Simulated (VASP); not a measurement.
# YIn (P1) in VASP: relaxation of the atoms with LDA

Aim: the relaxation of the atoms of YIn with LDA.

Everything below comes from runs of VASP 6.6.1. Logs are shortened: lines on timing, memory, paths and dates and some standing lists are left out, and cuts for length are marked.

**1. The cell of the first run**

The typed cell holds 2 atoms: a = 3.759 Å, b = 3.759 Å, c = 3.759 Å, α = 90.00°, β = 90.00°, γ = 90.00°.

**2. Relaxation of the atoms, LDA**

Contents of INCAR:

```
PREC = Accurate
ENCUT = 450
EDIFF = 1E-7
ISMEAR = -1
SIGMA = 0.05
LREAL = False
LASPH = True
NELM = 120
ALGO = Normal
ISIF = 2
LWAVE = False
LCHARG = False
IBRION = 2
NSW = 100
EDIFFG = -0.01
GGA_COMPAT = False
NELMIN = 4
```

Contents of KPOINTS:

```
regular mesh
0
Gamma
  6 6 6
```

Contents of POSCAR:

```
YIn
1.0
    3.7594189000      0.0000000000      0.0000000000
    0.0000000000      3.7594189000      0.0000000000
    0.0000000000      0.0000000000      3.7594189000
Y In
1 1
Direct
    0.5374815600      0.5284558900      0.5206573100
   -0.0292468100      0.0022174700      0.0222851200
```

Potentials or basis: VASP PAW LDA potentials, release 64 (Y_sv, In_d).

Started as:

```sh
cat potpaw_LDA.64/Y_sv/POTCAR potpaw_LDA.64/In_d/POTCAR > POTCAR
mpirun -np 1 vasp_std > vasp.out
```

OUTCAR:

```text
PREC = Accurate
   ENCUT = 450
   EDIFF = 1E-7
   ISMEAR = -1
   LREAL = False
   LASPH = True
   NELM = 120
   ISIF = 2
   IBRION = 2
   NSW = 100
   EDIFFG = -0.01
   NELMIN = 4

 ion  position               nearest neighbor table
   1  0.537  0.528  0.521-   2 3.06   2 3.06   2 3.17   2 3.18   2 3.35   2 3.36   2 3.46   2 3.47

   2  0.971  0.002  0.022-   1 3.06   1 3.06   1 3.17   1 3.18   1 3.35   1 3.36   1 3.46   1 3.47

  LATTYP: Found a simple cubic cell.
 ALAT       =     3.7594189000

  Lattice vectors:

 A1 = (   3.7594189000,   0.0000000000,   0.0000000000)
 A2 = (   0.0000000000,   3.7594189000,   0.0000000000)
 A3 = (   0.0000000000,   0.0000000000,   3.7594189000)

Analysis of symmetry for initial positions (statically):
=====================================================================
 Subroutine PRICEL returns:
 Original cell was already a primitive cell.

 Routine SETGRP: Setting up the symmetry group for a
 simple cubic supercell.

 Subroutine GETGRP returns: Found  1 space group operations
 (whereof  1 operations were pure point group operations)
 out of a pool of 48 trial point group operations.

The static configuration has the point symmetry C_1 .

Analysis of symmetry for dynamics (positions and initial velocities):
=====================================================================
 Subroutine PRICEL returns:
 Original cell was already a primitive cell.

 Routine SETGRP: Setting up the symmetry group for a
 simple cubic supercell.

 Subroutine GETGRP returns: Found  1 space group operations
 (whereof  1 operations were pure point group operations)
 out of a pool of 48 trial point group operations.

The dynamic configuration has the point symmetry C_1 .

 Subroutine INISYM returns: Found  1 space group operations
 (whereof  1 operations are pure point group operations),
 and found     1 'primitive' translations

----------------------------------------------------------------------------------------

                                     Primitive cell

  volume of cell :      53.1327

  direct lattice vectors                    reciprocal lattice vectors
     3.759418900  0.000000000  0.000000000     0.265998556  0.000000000  0.000000000
     0.000000000  3.759418900  0.000000000     0.000000000  0.265998556  0.000000000
     0.000000000  0.000000000  3.759418900     0.000000000  0.000000000  0.265998556

  length of vectors
     3.759418900  3.759418900  3.759418900     0.265998556  0.265998556  0.265998556

  position of ions in fractional coordinates (direct lattice)
     0.537481560  0.528455890  0.520657310
     0.970753190  0.002217470  0.022285120

  ion indices of the primitive-cell ions
   primitive index   ion index
                 1           1
                 2           2

----------------------------------------------------------------------------------------

 KPOINTS: regular mesh

Automatic generation of k-mesh.
 Grid dimensions read from file:
 generate k-points for:    6    6    6

 Generating k-lattice:

  Cartesian coordinates                     Fractional coordinates (reciprocal lattice)
     0.044333093  0.000000000  0.000000000     0.166666667  0.000000000  0.000000000
     0.000000000  0.044333093  0.000000000     0.000000000  0.166666667  0.000000000
     0.000000000  0.000000000  0.044333093     0.000000000  0.000000000  0.166666667

  Length of vectors
     0.044333093  0.044333093  0.044333093

  Shift w.r.t. Gamma in fractional coordinates (k-lattice)
     0.000000000  0.000000000  0.000000000

 Subroutine IBZKPT returns following result:
 ===========================================

 Found    112 irreducible k-points:

 Following reciprocal coordinates:
            Coordinates               Weight
  0.000000  0.000000  0.000000      1.000000
  0.166667  0.000000  0.000000      2.000000
  0.000000  0.166667  0.000000      2.000000
  0.000000  0.000000  0.166667      2.000000
  0.333333  0.000000  0.000000      2.000000
  0.000000  0.333333  0.000000      2.000000
[... 16 lines left out ...]
  0.000000 -0.333333  0.166667      2.000000
 -0.166667  0.000000  0.333333      2.000000
 [... further k-points ...]
   k-points           NKPTS =    112   k-points in BZ     NKDIM =    112   number of bands    NBANDS=     16
   number of dos      NEDOS =    301   number of ions     NIONS =      2
   total plane-waves  NPLWV =  21952
   dimension x,y,z NGX =    28 NGY =   28 NGZ =   28
   dimension x,y,z NGXF=    56 NGYF=   56 NGZF=   56
   ions per type =               1   1
   NGX,Y,Z   is equivalent  to a cutoff of  12.38, 12.38, 12.38 a.u.
   NGXF,Y,Z  is equivalent  to a cutoff of  24.76, 24.76, 24.76 a.u.
 SYSTEM =  unknown system
   PREC   = accura    normal or accurate (medium, high low for compatibility)
   ISTART =      0    job   : 0-new  1-cont  2-samecut
   ICHARG =      2    charge: 1-file 2-atom 10-const
   ISPIN  =      1    spin polarized calculation?
   LNONCOLLINEAR =      F non collinear calculations
   LSORBIT =      F    spin-orbit coupling
   LASPH  =      T    aspherical Exc in radial PAW
   ENCUT  =  450.0 eV  33.07 Ry    5.75 a.u.   6.50  6.50  6.50*2*pi/ulx,y,z
   NELM   =    120;   NELMIN=  4; NELMDL= -5     # of ELM steps
   EDIFF  = 0.1E-06   stopping-criterion for ELM
   LREAL  =      F    real-space projection
   EDIFFG = -.1E-01   stopping-criterion for IOM
   NSW    =    100    number of steps for IOM
   IBRION =      2    ionic relax: 0-MD 1-quasi-New 2-CG
   NFREE  =      1    steps in history (QN), initial steepest desc. (CG)
   ISIF   =      2    stress and relaxation
   ISYM   =      2    0-nonsym 1-usesym 2-fastsym
   POTIM  = 0.5000    time-step for ionic-motion
   TEBEG  =    0.0;   TEEND  =   0.0 temperature during run
   PSTRESS=    0.0 pullay stress
   NELECT =      24.0000    total number of electrons
   NUPDOWN=      -1.0000    fix difference up-down
   EMIN   =  10.00;   EMAX   =-10.00  energy-range for DOS
   EFERMI =   0.00;   METHOD = LEGACY
   ISMEAR =    -1;   SIGMA  =   0.05  broadening in eV -4-tet -1-fermi 0-gaus
   EFERMI_NEDOS =   21; number of points for ismear=-14 and -15
   IALGO  =     38    algorithm
   IMIX   =      4    mixing-type and parameters
     AMIX     =   0.40;   BMIX     =  1.00
     AMIX_MAG =   1.60;   BMIX_MAG =  1.00
  volume/ion in A,a.u.               =      26.57       179.28
  Fermi-wavevector in a.u.,A,eV,Ry     =   1.256101  2.373687 21.467129  1.577789
  Thomas-Fermi vector in A             =   2.389825
   LORBIT       =      0    0 simple, 1 ext, 2 COOP (PROOUT), +10 PAW based schemes
   GGA     = CA    functional components
   LHFCALC =     F    Hartree Fock is set to
   AEXX    =    0.0000 exact exchange contribution
   IVDW    =     0    specifies the selected vdW correction
   LEPSILON=     F    determine dielectric tensor
   LRPA    =     F    only Hartree local field effects (RPA)
 conjugate gradient relaxation of ions
 non-spin polarized calculation
  energy-cutoff  :      450.00
  volume of cell :       53.13
 maximum number of plane-waves:      1189
 NGX is ok and might be reduce to    28
   NGX = 13   NGY = 13   NGZ = 13

--------------------------------------- Ionic step        1  -------------------------------------------

 number of electron      24.0000002 magnetization

 Free energy of the ion-electron system (eV)
  ---------------------------------------------------
  ext. energy  EPLUGINS =         0.00000000
  ---------------------------------------------------
  free energy    TOTEN  =       -11.18264542 eV

  energy without entropy =      -11.17492634  energy(sigma->0) =      -11.17878588

------------------------ aborting loop because EDIFF is reached ----------------------------------------

  FORCE on cell =-STRESS in cart. coord.  units (eV):
  Direction    XX          YY          ZZ          XY          YZ          ZX
  --------------------------------------------------------------------------------------
  -------------------------------------------------------------------------------------
  Total       -1.3720185     -1.1296434     -1.0843728      0.2362344     -0.0067836     -0.0150730
  in kB      -41.3721781    -34.0635397    -32.6984415      7.1234698     -0.2045541     -0.4545142
  external PRESSURE =     -36.0447198 kB  Pullay stress =       0.0000000 kB
[... 165 lines left out ...]
  energy  without entropy=      -11.2646046372  energy(sigma->0) =      -11.26946115

--------------------------------------- Ionic step        6  -------------------------------------------

 number of electron      24.0000002 magnetization

 Free energy of the ion-electron system (eV)
  ---------------------------------------------------
  ext. energy  EPLUGINS =         0.00000000
  ---------------------------------------------------
  free energy    TOTEN  =       -11.27435112 eV

  energy without entropy =      -11.26463734  energy(sigma->0) =      -11.26949423

 E-fermi :   5.7780     XC(G=0): -10.5003

 val. band max:        5.7470339780   @ k =   0.0000   0.3333   0.0000
 cond. band min:       5.8038972088   @ k =   0.0000   0.5000   0.1667
 fundamental gap:      0.0568632308
 Fermi energy:         5.7780019112

 k-point     1 :       0.0000    0.0000    0.0000
  band No.  band energies     occupation
      1     -36.9791      2.00000
      2     -17.0196      2.00000
      3     -17.0196      2.00000
      4     -17.0196      2.00000
      5      -8.6135      2.00000
      6      -8.6135      2.00000
[... 8 lines left out ...]
     15       8.6997      0.00000
     16       9.1665      0.00000
[... 420 lines left out ...]
  band No.  band energies     occupation
      1     -36.9663      2.00000
      2     -17.1785      2.00000
      3     -17.0601      2.00000
      4     -17.0028      2.00000
      5      -8.5820      2.00000
      6      -8.5586      2.00000
[... 8 lines left out ...]
     15       8.7124      0.00000
     16       9.3610      0.00000

 [... further k-points ...]

------------------------ aborting loop because EDIFF is reached ----------------------------------------

  FORCE on cell =-STRESS in cart. coord.  units (eV):
  Direction    XX          YY          ZZ          XY          YZ          ZX
  --------------------------------------------------------------------------------------
  -------------------------------------------------------------------------------------
  Total       -1.5509846     -1.5514042     -1.5510945      0.0000768      0.0000465     -0.0000534
  in kB      -46.7687651    -46.7814173    -46.7720780      0.0023163      0.0014024     -0.0016098
  external PRESSURE =     -46.7740868 kB  Pullay stress =       0.0000000 kB
[... 17 lines left out ...]
  FREE ENERGIE OF THE ION-ELECTRON SYSTEM (eV)
  ---------------------------------------------------
  free  energy   TOTEN  =       -11.2743511167 eV

  energy  without entropy=      -11.2646373398  energy(sigma->0) =      -11.26949423

 reached required accuracy - stopping structural energy minimisation
```

Run time: 3.6 min. Hardware: 1 thread of AMD EPYC 7R43 (Zen 3), shared host; peak memory 0.19 GiB.

Results:

- Free energy: -11.2744 eV
- Energy gained by relaxing: 45.9 meV/atom
- Ionic steps: 6
- Pressure after relaxing: -4.7 GPa
- Band gap on the k mesh: zero (bands 12 and 13 overlap by 2.59 eV)

Step by step:
```
step  energy change (eV)  largest force (eV/Å)  pressure (GPa)
   1              0.0000                0.7107           -3.60
   2             -0.0417                0.5099           -4.08
   3             -0.0916                0.0230           -4.67
   4             -0.0916                0.0202           -4.68
   5             -0.0917                0.0126           -4.67
   6             -0.0917                0.0012           -4.68
```

Final structure:
```yaml
crystal:
  lattice:
    - [3.75942, 0.00000, 0.00000]
    - [0.00000, 3.75942, 0.00000]
    - [0.00000, 0.00000, 3.75942]
  atoms:
    - { symbol: Y, position: [0.50418, 0.51535, 0.52146] }
    - { symbol: In, position: [0.00405, 0.01533, 0.02148] }
```

Caveat: spin-orbit coupling is left out, which moves the levels of the heavy elements.
